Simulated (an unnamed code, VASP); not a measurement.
## Sc3Al11 in VASP and in the unnamed code

```
Al Sc
1.0
     4.08554    0.00000    0.00000
     0.00000    4.08554    0.00000
     0.00000    0.00000   27.25661
Al Sc
11 3
Direct
  0.00000 0.50000 0.27288
  0.50000 0.00000 0.27288
  0.50000 0.50000 0.34795
  0.00000 0.50000 0.42441
  0.50000 0.00000 0.42441
  0.50000 0.50000 0.50000
  0.00000 0.50000 0.57559
  0.50000 0.00000 0.57559
  0.50000 0.50000 0.65205
  0.00000 0.50000 0.72712
  0.50000 0.00000 0.72712
  0.00000 0.00000 0.34984
  0.00000 0.00000 0.50000
  0.00000 0.00000 0.65016
```

Alike in both runs: functional r2SCAN; k mesh 9 × 9 × 1; occupations gaussian, width 0.1 eV; no spin polarisation.

The unnamed code relaxed the structure, and its values are those at the end. VASP's run is a single point on that final structure, the one shown.

```csv
,VASP,unnamed code
version,VASP 6.6.1,unnamed code
potentials or method,"VASP PAW PBE potentials, release 64 (Al, Sc_sv)","scalar-relativistic, plane waves, PAW"
plane-wave cutoff (eV),520,500
valence electrons in the cell,66,66
```

```tsv
	VASP	unnamed code	unnamed code less VASP
gap on the k mesh at the Fermi level (eV)	none	none	-
work function, face that differs most (eV)	4.38	4.37	-0.006
```

VASP's potentials were made for PBE, not for r2SCAN. A gap of «none» marks a metal or a gap that the smearing closes. The functional is the same, so the differences come from potentials, cutoffs and numerics. The unnamed code's warnings: xc potential rough in thin density.

Cost of the runs:

- unnamed code: 8.8 min of wall time on 1 thread of an Intel Xeon at 2.7 GHz, started by `dft run input.yaml --threads 1 --pin off --max-ram 2560MiB --backend cpu --events-out ev --progress --plain --runs-dir out`.

Each time is that of a single run on a shared host, so it is rough. The unnamed code's time covers its whole relaxation, of 4 steps. The unnamed code was a development build. These times show the scale of the cost.
